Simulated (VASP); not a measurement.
# BaTiO3 (a cell with a defect) in VASP: further runs

Aim: see how the results for BaTiO3 (a cell with a defect) move with the level of theory and the settings. Levels: PBEsol, r2SCAN. Tasks: single point.

Program: VASP 6.6.1. These are calculated values, not measurements. Logs are shortened: lines on timing, memory, paths and dates and some standing lists are left out, and cuts for length are marked.

## (1) The cell of the first run

The cell holds a defect, 40 atoms: a = 7.940 Å, b = 7.940 Å, c = 7.940 Å, α = 90.00°, β = 90.00°, γ = 90.00°.

## (2) Single point, PBEsol

INCAR

```
SYSTEM = BaTiO3
  ALGO = Normal
  EDIFF = 1E-7
  ENCUT = 520
  GGA = PS
  ISIF = 2
  ISMEAR = -1
  ISYM = 0
  LASPH = .True.
  LCHARG = .False.
  LREAL = Auto
  LWAVE = .False.
  NBANDS = 186
  NELM = 60
  PREC = Accurate
  SIGMA = 0.05
```

KPOINTS

```
Automatic mesh
0
Gamma
  1 1 1
  0.25 0.25 0.25
```

POSCAR

```
BaTiO3
1.0
    7.9404200000      0.0000000000      0.0000000000
    0.0000000000      7.9404200000      0.0000000000
    0.0000000000      0.0000000000      7.9404200000
Ti Ba O
8 8 24
Direct
    0.0854870000      0.0849580000      0.9792930000
    0.2737020000      0.2711150000      0.7466310000
    0.2535960000      0.7607280000      0.2581040000
    0.2558910000      0.7527020000      0.7653510000
    0.7515880000      0.2534630000      0.2554710000
    0.7559290000      0.2579960000      0.7672070000
    0.7619160000      0.7656560000      0.2512830000
    0.7557370000      0.7582810000      0.7655900000
    0.9824560000      0.9850770000      0.5182000000
    0.9963190000      0.5135520000      0.0038870000
    0.9889260000      0.5210130000      0.5067120000
    0.5107020000      0.9994660000      0.0048840000
    0.5156790000      0.9971130000      0.5090450000
    0.5047260000      0.5055680000      0.0131140000
    0.5148810000      0.5159080000      0.4978450000
    0.2292160000      0.2515970000      0.2919630000
    0.2522630000      0.2526780000      0.9825600000
    0.2325160000      0.1643560000      0.5607270000
    0.2540970000      0.7070240000      0.9851310000
    0.2494610000      0.7882960000      0.4942350000
    0.7130350000      0.2563040000      0.9863220000
    0.7877220000      0.2523180000      0.4910210000
    0.7432610000      0.7452740000      0.0011380000
    0.7431510000      0.7437490000      0.5014060000
    0.9644840000      0.1987750000      0.1442090000
    0.9950850000      0.2318030000      0.7910920000
    0.9889670000      0.7501240000      0.2598710000
    0.9913850000      0.7412140000      0.7494830000
    0.5255620000      0.2416810000      0.2582180000
    0.5038500000      0.2531590000      0.7302160000
    0.4920160000      0.7628420000      0.2478530000
    0.4948610000      0.7484110000      0.7495660000
    0.2032220000      0.9721510000      0.1489240000
    0.2273790000      0.9836300000      0.8080080000
    0.2381420000      0.5372500000      0.2598190000
    0.2471990000      0.4977810000      0.7124270000
    0.7436320000      0.9926470000      0.2606820000
    0.7432510000      0.9940780000      0.7516460000
    0.7603110000      0.4926690000      0.2464480000
    0.7500250000      0.4960990000      0.7497920000
```

Potentials or basis: VASP PAW PBE potentials, release 64 (Ti_sv, Ba_sv, O).

Run with:

```
$ cat potpaw_PBE.64/Ti_sv/POTCAR potpaw_PBE.64/Ba_sv/POTCAR potpaw_PBE.64/O/POTCAR > POTCAR
$ mpirun -np 1 vasp_std > vasp.out
```

OUTCAR:

```text
SYSTEM = BaTiO3
   EDIFF = 1E-7
   ENCUT = 520
   GGA = PS
   ISIF = 2
   ISMEAR = -1
   ISYM = 0
   LASPH = .True.
   LREAL = Auto
   NELM = 60
   PREC = Accurate

 ion  position               nearest neighbor table
   1  0.085  0.085  0.979-  25 1.86  33 1.87  17 1.88  34 1.94  26 2.03   2 2.80  16 3.04  12 3.45
                            10 3.48   9 3.83
   2  0.274  0.271  0.747-  18 1.73  36 1.83  30 1.84  17 1.89  26 2.26  34 2.36   1 2.80  14 3.36
                            15 3.37  13 3.46  12 3.52  11 3.56  10 3.57  16 3.63   9 3.71
   3  0.254  0.761  0.258-  35 1.78  20 1.89  31 1.89  33 1.93  27 2.10  19 2.21  15 3.42  12 3.44
                            13 3.44  14 3.44  11 3.45   9 3.47  10 3.48
   4  0.256  0.753  0.765-  19 1.78  34 1.88  32 1.90  36 2.07  28 2.11  20 2.17  10 3.38  12 3.40
                            14 3.41   9 3.46  11 3.48  13 3.49  15 3.50
   5  0.752  0.253  0.255-  29 1.80  22 1.89  39 1.90  25 1.96  37 2.07  21 2.16  14 3.40  15 3.40
                            12 3.42  13 3.42  10 3.47  11 3.47   9 3.50  16 3.80
   6  0.756  0.258  0.767-  21 1.77  40 1.90  26 1.92  30 2.02  38 2.10  22 2.21  10 3.36  12 3.40
                            14 3.41   9 3.44  11 3.47  13 3.48  15 3.53
   7  0.762  0.766  0.251-  27 1.81  37 1.81  23 2.00  24 2.00  31 2.14  39 2.17   9 3.25  11 3.34
                            12 3.35  10 3.37  13 3.37  15 3.41  14 3.47
   8  0.756  0.758  0.766-  23 1.88  38 1.88  28 1.88  32 2.08  40 2.09  24 2.10   9 3.22  10 3.32
                            12 3.33  11 3.35  13 3.37  14 3.44  15 3.45
   9  0.982  0.985  0.518-  18 2.47  22 2.63  20 2.64  38 2.65  28 2.67  24 2.70  27 2.77  37 2.79
                            26 2.92  34 3.01   8 3.22   7 3.25  16 3.40   6 3.44   4 3.46   3 3.47
  10  0.996  0.514  0.004-  19 2.56  39 2.69  28 2.71  23 2.72  25 2.75  27 2.77  35 2.80  26 2.80
                            40 2.81  17 2.91  21 3.04  36 3.06   8 3.32   6 3.36   7 3.37   4 3.38
  11  0.989  0.521  0.507-  28 2.60  36 2.63  24 2.63  22 2.67  27 2.67  40 2.71  39 2.76  35 2.79
                            20 2.97  26 3.22  16 3.34   7 3.34   8 3.35   3 3.45   5 3.47   6 3.47
  12  0.511  0.999  0.005-  21 2.60  31 2.70  33 2.70  38 2.73  23 2.74  34 2.74  37 2.75  29 2.79
                            32 2.85  17 2.88  30 2.97  19 3.09   8 3.33   7 3.35   4 3.40   6 3.40
  13  0.516  0.997  0.509-  38 2.64  18 2.64  37 2.68  30 2.69  20 2.69  24 2.70  32 2.75  29 2.78
                            31 2.79  22 2.97  34 3.30   8 3.37   7 3.37   5 3.42   3 3.44   2 3.46
  14  0.505  0.506  0.013-  19 2.56  21 2.59  23 2.69  39 2.75  31 2.77  32 2.85  17 2.85  40 2.86
[... 15 lines left out ...]
  27  0.989  0.750  0.260-   7 1.81   3 2.10  11 2.67  10 2.77   9 2.77
  28  0.991  0.741  0.749-   8 1.88   4 2.11  11 2.60   9 2.67  10 2.71
  29  0.526  0.242  0.258-   5 1.80  16 2.37  13 2.78  12 2.79  14 2.86  15 2.89
  30  0.504  0.253  0.730-   2 1.84   6 2.02  13 2.69  15 2.79  12 2.97  14 3.01
  31  0.492  0.763  0.248-   3 1.89   7 2.14  12 2.70  14 2.77  13 2.79  15 2.80
  32  0.495  0.748  0.750-   4 1.90   8 2.08  15 2.73  13 2.75  12 2.85  14 2.85
  33  0.203  0.972  0.149-   1 1.87   3 1.93  16 2.50  12 2.70
  34  0.227  0.984  0.808-   4 1.88   1 1.94   2 2.36  12 2.74   9 3.01  13 3.30
  35  0.238  0.537  0.260-   3 1.78  16 2.28  11 2.79  10 2.80  14 2.90  15 2.90
  36  0.247  0.498  0.712-   2 1.83   4 2.07  11 2.63  15 2.73  10 3.06  14 3.14
  37  0.744  0.993  0.261-   7 1.81   5 2.07  13 2.68  12 2.75   9 2.79
  38  0.743  0.994  0.752-   8 1.88   6 2.10  13 2.64   9 2.65  12 2.73
  39  0.760  0.493  0.246-   5 1.90   7 2.17  10 2.69  14 2.75  11 2.76  15 2.80
  40  0.750  0.496  0.750-   6 1.90   8 2.09  11 2.71  15 2.74  10 2.81  14 2.86

IMPORTANT INFORMATION: All symmetrisations will be switched off!
NOSYMM: (Re-)initialisation of all symmetry stuff for point group C_1.

----------------------------------------------------------------------------------------

                                     Primitive cell

  volume of cell :     500.6456

  direct lattice vectors                    reciprocal lattice vectors
     7.940420000  0.000000000  0.000000000     0.125937923  0.000000000  0.000000000
     0.000000000  7.940420000  0.000000000     0.000000000  0.125937923  0.000000000
     0.000000000  0.000000000  7.940420000     0.000000000  0.000000000  0.125937923

  length of vectors
     7.940420000  7.940420000  7.940420000     0.125937923  0.125937923  0.125937923

  position of ions in fractional coordinates (direct lattice)
     0.085487000  0.084958000  0.979293000
     0.273702000  0.271115000  0.746631000
     0.253596000  0.760728000  0.258104000
     0.255891000  0.752702000  0.765351000
     0.751588000  0.253463000  0.255471000
     0.755929000  0.257996000  0.767207000
[... 32 lines left out ...]
     0.760311000  0.492669000  0.246448000
     0.750025000  0.496099000  0.749792000

  ion indices of the primitive-cell ions
   primitive index   ion index
                 1           1
                 2           2
                 3           3
                 4           4
                 5           5
                 6           6
[... 32 lines left out ...]
                39          39
                40          40

----------------------------------------------------------------------------------------

 KPOINTS: Automatic mesh

Automatic generation of k-mesh.
 Grid dimensions read from file:
 generate k-points for:    1    1    1

 Generating k-lattice:

  Cartesian coordinates                     Fractional coordinates (reciprocal lattice)
     0.125937923  0.000000000  0.000000000     1.000000000  0.000000000  0.000000000
     0.000000000  0.125937923  0.000000000     0.000000000  1.000000000  0.000000000
     0.000000000  0.000000000  0.125937923     0.000000000  0.000000000  1.000000000

  Length of vectors
     0.125937923  0.125937923  0.125937923

  Shift w.r.t. Gamma in fractional coordinates (k-lattice)
     0.250000000  0.250000000  0.250000000

 Subroutine IBZKPT returns following result:
 ===========================================

 Found      4 irreducible k-points:

 Following reciprocal coordinates:
            Coordinates               Weight
  0.250000  0.250000  0.250000      2.000000
 -0.250000  0.250000  0.250000      2.000000
 -0.250000 -0.250000  0.250000      2.000000
  0.250000 -0.250000  0.250000      2.000000
   k-points           NKPTS =      4   k-points in BZ     NKDIM =      4   number of bands    NBANDS=    186
   number of dos      NEDOS =    301   number of ions     NIONS =     40
   total plane-waves  NPLWV = 216000
   dimension x,y,z NGX =    60 NGY =   60 NGZ =   60
   dimension x,y,z NGXF=   120 NGYF=  120 NGZF=  120
   ions per type =               8   8  24
   NGX,Y,Z   is equivalent  to a cutoff of  12.56, 12.56, 12.56 a.u.
   NGXF,Y,Z  is equivalent  to a cutoff of  25.12, 25.12, 25.12 a.u.
 SYSTEM =  BaTiO3
   PREC   = accura    normal or accurate (medium, high low for compatibility)
   ISTART =      0    job   : 0-new  1-cont  2-samecut
   ICHARG =      2    charge: 1-file 2-atom 10-const
   ISPIN  =      1    spin polarized calculation?
   LNONCOLLINEAR =      F non collinear calculations
   LSORBIT =      F    spin-orbit coupling
   LASPH  =      T    aspherical Exc in radial PAW
   ENCUT  =  520.0 eV  38.22 Ry    6.18 a.u.  14.76 14.76 14.76*2*pi/ulx,y,z
   NELM   =     60;   NELMIN=  2; NELMDL= -5     # of ELM steps
   EDIFF  = 0.1E-06   stopping-criterion for ELM
   LREAL  =      T    real-space projection
   EDIFFG = 0.1E-05   stopping-criterion for IOM
   NSW    =      0    number of steps for IOM
   IBRION =     -1    ionic relax: 0-MD 1-quasi-New 2-CG
   NFREE  =      0    steps in history (QN), initial steepest desc. (CG)
   ISIF   =      2    stress and relaxation
   ISYM   =      0    0-nonsym 1-usesym 2-fastsym
   POTIM  = 0.5000    time-step for ionic-motion
   TEBEG  =    0.0;   TEEND  =   0.0 temperature during run
   PSTRESS=    0.0 pullay stress
   NELECT =     320.0000    total number of electrons
   NUPDOWN=      -1.0000    fix difference up-down
   EMIN   =  10.00;   EMAX   =-10.00  energy-range for DOS
   EFERMI =   0.00;   METHOD = LEGACY
   ISMEAR =    -1;   SIGMA  =   0.05  broadening in eV -4-tet -1-fermi 0-gaus
   EFERMI_NEDOS =   21; number of points for ismear=-14 and -15
   IALGO  =     38    algorithm
   IMIX   =      4    mixing-type and parameters
     AMIX     =   0.40;   BMIX     =  1.00
     AMIX_MAG =   1.60;   BMIX_MAG =  1.00
  volume/ion in A,a.u.               =      12.52        84.46
  Fermi-wavevector in a.u.,A,eV,Ry     =   1.410202  2.664896 27.057496  1.988670
  Thomas-Fermi vector in A             =   2.532180
   LORBIT       =      0    0 simple, 1 ext, 2 COOP (PROOUT), +10 PAW based schemes
   GGA     = PS    functional components
   LHFCALC =     F    Hartree Fock is set to
   AEXX    =    0.0000 exact exchange contribution
   IVDW    =     0    specifies the selected vdW correction
   LEPSILON=     F    determine dielectric tensor
   LRPA    =     F    only Hartree local field effects (RPA)
 non-spin polarized calculation
  energy-cutoff  :      520.00
  volume of cell :      500.65
 maximum number of plane-waves:     13475
   NGX = 29   NGY = 29   NGZ = 29

 number of electron     319.9999989 magnetization

 Free energy of the ion-electron system (eV)
  ---------------------------------------------------
  ext. energy  EPLUGINS =         0.00000000
  ---------------------------------------------------
  free energy    TOTEN  =      -327.84753241 eV

  energy without entropy =     -327.84753241  energy(sigma->0) =     -327.84753241

 E-fermi :   5.2273     XC(G=0): -11.5598

 val. band max:        3.8835033896   @ k =   0.2500   0.2500   0.2500
 cond. band min:       6.4695170978   @ k =   0.2500   0.2500   0.2500
 fundamental gap:      2.5860137082
 Fermi energy:         5.2272716066

 k-point     1 :       0.2500    0.2500    0.2500
  band No.  band energies     occupation
      1     -52.4754      2.00000
      2     -52.1643      2.00000
      3     -51.9715      2.00000
      4     -51.9276      2.00000
      5     -51.8329      2.00000
      6     -51.7048      2.00000
[... 689 lines left out ...]
    171       7.6189      0.00000
    172       7.6524      0.00000
 [bands above 172 left out]

------------------------ aborting loop because EDIFF is reached ----------------------------------------

  FORCE on cell =-STRESS in cart. coord.  units (eV):
  Direction    XX          YY          ZZ          XY          YZ          ZX
  --------------------------------------------------------------------------------------
  -------------------------------------------------------------------------------------
  Total       42.0164164     45.4591026     43.4910479      5.2971663     -2.4496505      2.2766882
  in kB      134.4618764    145.4792377    139.1810249     16.9521101     -7.8394263      7.2859085
  external PRESSURE =     139.7073797 kB  Pullay stress =       0.0000000 kB

 VOLUME and BASIS-vectors are now :
 -----------------------------------------------------------------------------
  energy-cutoff  :      520.00
  volume of cell :      500.65
      direct lattice vectors                 reciprocal lattice vectors
     7.940420000  0.000000000  0.000000000     0.125937923  0.000000000  0.000000000
     0.000000000  7.940420000  0.000000000     0.000000000  0.125937923  0.000000000
     0.000000000  0.000000000  7.940420000     0.000000000  0.000000000  0.125937923

 POSITION                                       TOTAL-FORCE (eV/Angst)
 -----------------------------------------------------------------------------------
      0.67880      0.67460      7.77600        -0.006615     -0.015292     -0.128601
      2.17331      2.15277      5.92856        -0.085641     -0.050355      0.051078
      2.01366      6.04050      2.04945        -0.064644      0.053517     -0.037166
      2.03188      5.97677      6.07721        -0.071244     -0.025292     -0.033333
      5.96792      2.01260      2.02855         0.067937     -0.043072     -0.056557
      6.00239      2.04860      6.09195        -0.024180     -0.056750     -0.095009
[... 32 lines left out ...]
      6.03719      3.91200      1.95690         0.003340      0.018726      0.014988
      5.95551      3.93923      5.95366         0.002810      0.046472      0.064518
 -----------------------------------------------------------------------------------
    total drift:                               -0.006558      0.003018     -0.019038

  FREE ENERGIE OF THE ION-ELECTRON SYSTEM (eV)
  ---------------------------------------------------
  free  energy   TOTEN  =      -327.8475324092 eV

  energy  without entropy=     -327.8475324092  energy(sigma->0) =     -327.84753241
```

Run time: 21 min. Hardware: 1 thread of Intel Xeon Platinum 8259CL at 2.50GHz (Skylake/Cascade Lake), shared host; peak memory 0.63 GiB.

Results:

- Free energy: -327.8475 eV
- Pressure: 14.0 GPa
- Largest force: 0.510 eV/Å
- Band gap on the k mesh: 2.59 eV

Forces on the atoms (eV/Å):
```
Ti  -0.007 -0.015 -0.129
Ti  -0.086 -0.050  0.051
Ti  -0.065  0.054 -0.037
Ti  -0.071 -0.025 -0.033
Ti   0.068 -0.043 -0.057
Ti  -0.024 -0.057 -0.095
Ti  -0.066 -0.080 -0.084
Ti  -0.096 -0.077 -0.075
Ba  -0.049  0.016 -0.088
Ba  -0.013 -0.062 -0.061
Ba   0.008 -0.105  0.005
Ba  -0.042 -0.004 -0.060
Ba  -0.028 -0.034  0.009
Ba  -0.032 -0.031 -0.046
Ba  -0.074 -0.074 -0.057
Ba  -0.162 -0.114 -0.095
O    0.065  0.024 -0.151
O    0.152  0.001  0.487
O    0.005  0.119  0.028
O    0.044 -0.076  0.028
O    0.117 -0.019  0.064
O   -0.062  0.029  0.029
O    0.043  0.050  0.069
O    0.026  0.035  0.044
O   -0.169 -0.033 -0.013
O   -0.004 -0.052  0.036
O    0.063  0.065 -0.016
O    0.057  0.082  0.069
O    0.152  0.010 -0.031
O    0.029  0.033  0.021
O    0.028  0.000  0.017
O    0.051  0.011  0.062
O   -0.030 -0.128 -0.009
O   -0.062 -0.008  0.004
O    0.056  0.324 -0.054
O    0.045  0.037  0.030
O    0.060  0.072  0.001
O    0.066  0.060  0.058
O    0.003  0.019  0.015
O    0.003  0.046  0.065
```

Stress tensor (GPa, compression positive):
```
13.45  1.70  0.73
 1.70 14.55 -0.78
 0.73 -0.78 13.92
```

Caveat: the PAW data sets were made with another functional, which shifts forces and pressure a little; spin-orbit coupling is left out, which moves the levels of the heavy elements.

(Continued in part 2 of 2.)
